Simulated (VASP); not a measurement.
A run of VASP 6.6.1:

INCAR

```
SYSTEM = Ba16Ti16O47
PREC = Accurate ; ENCUT = 520
EDIFF = 1E-6 ; ISMEAR = -1
SIGMA = 0.01 ; LREAL = Auto
LASPH = .TRUE. ; NELM = 120
ALGO = Normal ; ISIF = 2
LWAVE = .FALSE. ; LCHARG = .FALSE.
GGA = PE ; NBANDS = 362
GGA_COMPAT = .FALSE.
```

File KPOINTS:

```
regular mesh
0
G
  1 1 1
  0 0 0
```

POSCAR

```
Ba16Ti16O47
1.0
    0.0000000000      7.9691230600      8.4107998800
    7.9691230600      0.0000000000      8.4107998800
    7.9691230600      7.9691230600      0.0000000000
Ba Ti O
16 16 47
Direct
    0.1458973719      0.1458470928      0.1086444247
    0.3973215978      0.3972972749      0.3483460123
    0.1459133332      0.1458824979      0.5996606397
    0.3972729936      0.3973065931      0.8572803167
    0.1505794338      0.6466477326      0.1014668959
    0.3991606186      0.9021222759      0.3493882788
    0.1429285276      0.6516846282      0.6027172667
    0.4003653679      0.8913884234      0.8541736434
    0.6466160896      0.1505629736      0.1014806836
    0.9021609688      0.3991410908      0.3493612729
    0.6518217028      0.1427523450      0.6027056271
    0.8914142882      0.4003585855      0.8541531444
    0.6506327949      0.6506441284      0.0979178707
    0.8986554144      0.8985676334      0.3533832021
    0.6506328022      0.6506781580      0.6008937136
    0.8986258970      0.8985592857      0.8494609528
    0.0268560930      0.0266790544      0.4733298474
    0.2762785138      0.2761582638      0.2238956967
    0.0161242567      0.0164187321      0.9836247596
    0.2491609456      0.2492145561      0.7508007579
    0.0278889321      0.5288513427      0.4711750751
    0.2768468706      0.7755940699      0.2244303918
    0.0280468086      0.5287081811      0.9721106252
    0.2770307394      0.7754095588      0.7231406199
    0.5288524040      0.0279062036      0.4713047272
    0.7755121573      0.2769083096      0.2246594274
    0.5287148897      0.0280840237      0.9719427233
    0.7752882874      0.2771051784      0.7229178204
    0.5344563018      0.5345732942      0.4654776837
    0.7794759838      0.7796433244      0.2203867593
    0.5268276152      0.5267044909      0.9733471109
    0.7762971969      0.7761331142      0.7238777083
    0.1393519923      0.3892110108      0.1099474397
    0.3892163330      0.1393224666      0.3615817236
    0.1393544915      0.3891720322      0.3616245657
    0.3892745841      0.1393113178      0.1099768078
    0.1351523486      0.1351064265      0.3649114787
    0.3846825421      0.3846635653      0.1154220988
    0.1488758581      0.3914086690      0.6086249500
    0.3916691960      0.1488037616      0.8512270248
    0.1489000110      0.3914744091      0.8512381550
    0.3915591633      0.1487924354      0.6085760185
    0.1403764618      0.1402929926      0.8597347987
    0.1400725145      0.8913049643      0.1087283054
    0.3885676174      0.6316759613      0.3683483553
    0.1398599664      0.8891403672      0.3607204951
    0.3896855648      0.6393124178      0.1108947216
    0.1354375275      0.6360629445      0.3639726819
    0.3851567735      0.8827919950      0.1172372690
    0.1398429669      0.8891570741      0.6103997456
    0.3896513469      0.6393421518      0.8602837255
    0.1399991732      0.8913714043      0.8601253410
    0.3885695948      0.6316958968      0.6116928101
    0.1354154881      0.6360897970      0.8646397266
    0.3851335583      0.8827986269      0.6149362624
    0.6393678863      0.3896240658      0.1108821512
    0.8892397937      0.1397487800      0.3606873909
    0.6319675711      0.3883446535      0.3682938367
    0.8914726841      0.1398937014      0.1086510273
    0.6361133160      0.1354061435      0.3639463828
    0.8828436861      0.3850697865      0.1172239105
    0.6319876818      0.3883238335      0.6116998148
    0.8915692189      0.1398030135      0.8602266473
    0.6393918034      0.3895743926      0.8603083025
    0.8892417471      0.1397240719      0.6104570141
    0.6361877663      0.1353591967      0.8646753662
    0.8828257963      0.3850395498      0.6149864944
    0.6428902722      0.8919204790      0.1081077166
    0.8920504072      0.6426880052      0.3573359862
    0.6428218500      0.8919402251      0.3572967300
    0.8920183001      0.6427257999      0.1080974160
    0.6407123666      0.6407190843      0.3593260250
    0.8916240584      0.8915638652      0.1084608794
    0.6384812551      0.8900833823      0.6108189473
    0.8900898725      0.6384446367      0.8607048048
    0.6385326560      0.8900485081      0.8607298349
    0.8901223488      0.6384037622      0.6108629478
    0.6351447382      0.6351149025      0.8649262486
    0.8847186841      0.8846206720      0.6153787693
```

Potentials or basis: VASP PAW PBE potentials, release 64 (Ba_sv, Ti_sv, O).

Launch:

```sh
$ cat potpaw_PBE.64/Ba_sv/POTCAR potpaw_PBE.64/Ti_sv/POTCAR potpaw_PBE.64/O/POTCAR > POTCAR
$ mpirun -np 1 vasp_gam > vasp.out
```

Hardware: 1 thread of Intel Xeon 8259CL (shared host).

Question: Estimate the wall time of this run.

Answer: Wall time 26 min on 1 thread of Intel Xeon 8259CL, on a shared host, peak memory 1.3 GiB. Counts: scf iterations 22, k points 1.
